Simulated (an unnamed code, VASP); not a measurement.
## Two plane-wave programs on Ta2SeO

```
CELL_PARAMETERS angstrom
3.51528 0.00000 0.00000
0.00000 3.51528 0.00000
0.00000 0.00000 4.84624
ATOMIC_POSITIONS crystal
Ta 0.00000 0.00000 0.00000
Ta 0.50000 0.50000 0.50000
Se 0.00000 0.00000 0.50000
O 0.50000 0.50000 0.00000
```

Alike in both runs: functional PBEsol; k mesh 12 × 12 × 10; occupations gaussian, width 0.1 eV; no spin polarisation.

The unnamed code relaxed the structure, and its values are those at the end. VASP's run is a single point on that final structure, the one shown.

|  | VASP | unnamed code |
| --- | --- | --- |
| version | VASP 6.6.1 | unnamed code |
| potentials or method | VASP PAW PBE potentials, release 64 (Ta_pv, Se, O) | scalar-relativistic, plane waves, PAW |
| plane-wave cutoff (eV) | 520 | 420 |
| valence electrons in the cell | 34 | 48 |

|  | VASP | unnamed code | unnamed code less VASP |
| --- | --- | --- | --- |
| gap on the k mesh at the Fermi level (eV) | none | none | - |
| pressure (GPa) | 0.6 | 0.0 | -0.62 |

VASP's potentials were made for PBE, not for PBEsol. A gap of «none» marks a metal or a gap that the smearing closes. VASP's potentials hold 34 valence electrons a cell and the unnamed code's 48, so a difference there can come from the potentials and not from the codes.

Spin-orbit coupling is off throughout.
